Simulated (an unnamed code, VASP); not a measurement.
# Two plane-wave programs on MgH2

```xyz
3
Lattice="12.0000 0.0000 0.0000 0.0000 12.3000 0.0000 0.0000 0.0000 12.6000" Properties=species:S:1:pos:R:3 pbc="T T T"
H     6.0000    6.0000    4.3000
H     6.0000    6.0000    7.7000
Mg    6.0000    6.0000    6.0000
```

Alike in both runs: task relaxation of the atoms; functional PBE; k mesh 1 × 1 × 1; occupations gaussian, width 0.01 eV; no spin polarisation.

```csv
,VASP,unnamed code
version,VASP 6.6.1,unnamed code
potentials or method,"VASP PAW PBE potentials, release 64 (H, Mg)","scalar-relativistic, plane waves, PAW"
plane-wave cutoff (eV),520,420
valence electrons in the cell,4,12
```

|  | VASP | unnamed code | unnamed code less VASP |
| --- | --- | --- | --- |
| gap on the k mesh at the Fermi level, each at its own relaxed structure (eV) | 4.78 | 4.78 | -0.001 |

VASP's potentials hold 4 valence electrons a cell and the unnamed code's 12, so a difference there can come from the potentials and not from the codes. The unnamed code's warnings: xc potential rough in thin density.

Time and hardware:

|  | VASP | unnamed code |
| --- | --- | --- |
| wall time | not given | 9.1 s |
| run on | 1 core | 2 threads |
| processor | Intel Xeon 8481C | Arm Neoverse V2 |
| launch command | `mpirun -np 1 vasp_gam > vasp.out` | `dft run input.yaml --threads 2 --pin off --max-ram 8192MiB --backend cpu --events-out ev --progress --plain --runs-dir out` |

Each run was timed once on a shared host, so it is rough. The unnamed code's time covers its whole relaxation, of 3 steps. The unnamed code was a development build. These times show the scale of the cost.
